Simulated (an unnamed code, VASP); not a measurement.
## Sn2F: VASP beside the unnamed code

```
Sn F
1.0
     4.92080    0.00000    0.00000
    -2.46040    4.26154    0.00000
     0.00000    0.00000    3.18258
Sn F
2 1
Direct
  0.66667 0.33333 0.50000
  0.33333 0.66667 0.50000
  0.00000 0.00000 0.00000
```

Change from the starting cell: species swapped into the EuGa2 type (P6/mmm, No. 191).

Alike in both runs: functional PBE; k mesh 6 × 6 × 6; occupations gaussian, width 0.1 eV; no spin polarisation.

The unnamed code relaxed the structure, and its values are those at the end. VASP's run is a single point on that final structure, the one shown.

|  | VASP | unnamed code |
| --- | --- | --- |
| version | VASP 6.6.1 | unnamed code |
| potentials or method | VASP PAW PBE potentials, release 64 (Sn_d, F) | scalar-relativistic, plane waves, PAW |
| plane-wave cutoff (eV) | 520 | 420 |
| valence electrons in the cell | 35 | 35 |

|  | VASP | unnamed code | unnamed code less VASP |
| --- | --- | --- | --- |
| gap on the k mesh at the Fermi level (eV) | none | none | - |
| pressure (GPa) | -0.1 | 0.0 | +0.12 |

A gap of «none» marks a metal or a gap that the smearing closes. With one functional, cell and mesh, what is left measures potentials, basis and numerics.

Cost of the runs:

- unnamed code: 22 s of wall time on 1 thread of an Arm Neoverse V1, started by `dft run input.yaml --threads 1 --pin off --max-ram 2560MiB --backend cpu --events-out ev --progress --plain --runs-dir out`.

Each time is that of a single run on a host shared with other jobs, which can slow it. The unnamed code's time covers its whole relaxation, of 8 steps. The unnamed code was a development build. These times show the scale of the cost.
